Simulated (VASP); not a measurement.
A run of VASP 6.6.1:

File INCAR:

```
SYSTEM = LiF
  ALGO = Normal
  EDIFF = 1E-6
  ENCUT = 750
  GGA = PE
  GGA_COMPAT = .FALSE.
  ISIF = 2
  ISMEAR = 0
  LASPH = .TRUE.
  LCHARG = .FALSE.
  LREAL = .FALSE.
  LWAVE = .FALSE.
  NBANDS = 12
  NELM = 120
  PREC = Accurate
  SIGMA = 0.01
```

Contents of KPOINTS:

```
k-points
0
G
  10 10 10
  0 0 0
```

POSCAR

```
LiF
1.0
    0.0000000000      2.1446105498      2.1446105498
    2.1446105498      0.0000000000      2.1446105498
    2.1446105498      2.1446105498      0.0000000000
Li F
1 1
Direct
    0.0000000000      0.0000000000      0.0000000000
    0.2500000000      0.2500000000      0.2500000000
```

Potentials or basis: VASP PAW PBE potentials, release 64 (Li_sv, F).

Launch:

```sh
$ cat potpaw_PBE.64/Li_sv/POTCAR potpaw_PBE.64/F/POTCAR > POTCAR
$ mpirun -np 1 vasp_std > vasp.out
```

Hardware: 1 thread of Intel(R) Xeon(R) Platinum 8375C CPU @ 2.90GHz (Ice Lake) (shared host).

Q: How long does it take, and how much memory?

A: Run time: 26 s on 1 thread of Intel(R) Xeon(R) Platinum 8375C CPU @ 2.90GHz (Ice Lake), with other jobs on the host, peak memory 0.16 GiB. Counts: scf iterations 12, k points 47.
